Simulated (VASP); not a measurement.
## YP2: single point with PBEsol

YP2:

```
Y P
1.0
     1.60017   -2.81249    0.00000
     1.60017    2.81249    0.00000
     0.00000    0.00000    6.76083
Y P
1 2
Direct
  0.00000 0.00000 0.00000
  0.50000 0.00000 0.63303
  0.00000 0.50000 0.36697
```

This cell differs from its parent crystal: Sb replaced by P, lengths x 0.918, strained.

```yaml
Program: VASP 6.6.1
Task: single point
Functional: PBEsol
Potentials_or_basis: VASP PAW PBE potentials, release 64 (Y_sv, P)
Cutoff: 520 eV
k_mesh: 16 × 16 × 6
Occupations: gaussian, width 0.1 eV
Spin: no spin polarisation
```

The pressure is -6.8 GPa. The largest force is 0.786 eV/Å and the band gap on the k mesh is zero (an odd number of electrons rules out a gap without spin polarisation).

Forces on the atoms (eV/Å):
```
Y    0.000  0.000  0.000
P    0.000  0.000 -0.786
P    0.000  0.000  0.786
```

Stress tensor (GPa, compression positive):
```
  1.05   0.00   0.00
  0.00   1.08   0.00
  0.00   0.00 -22.39
```

Levels at points of the mesh, in eV from the Fermi level:
```tsv
k point	band 8	band 9	band 10	band 11	band 12	band 13	band 14	band 15
(0.00, 0.00, 0.00)	-1.11	0.21	1.64	2.17	2.22	2.66	2.83	4.05
(0.50, 0.00, 0.00)	-4.42	-1.91	-0.69	-0.67	0.89	1.94	2.06	3.42
(0.50, 0.50, 0.00)	-2.47	-2.20	-1.80	-0.72	0.46	2.64	2.78	3.61
(0.00, 0.00, 0.50)	-2.47	0.16	1.56	2.13	2.45	2.55	2.88	4.33
(0.50, 0.00, 0.50)	-4.59	-1.70	-1.19	0.10	0.20	1.39	3.73	4.26
(0.50, 0.50, 0.50)	-3.48	-3.22	-1.28	-1.03	1.70	3.12	3.39	4.03
```

It took 2.9 min on 1 thread of Intel(R) Xeon(R) Platinum 8124M CPU @ 3.00GHz (Skylake/Cascade Lake) (shared host), peak memory 0.45 GiB.

Caveat: the cell differs from its parent crystal (Sb replaced by P, lengths x 0.918, strained); the stress differs along the axes, from -22 to 1 GPa; the PAW data sets were made with another functional, which shifts forces and pressure a little; an odd number of electrons without spin polarisation forces a metal; a magnetic or distorted state may lie lower.
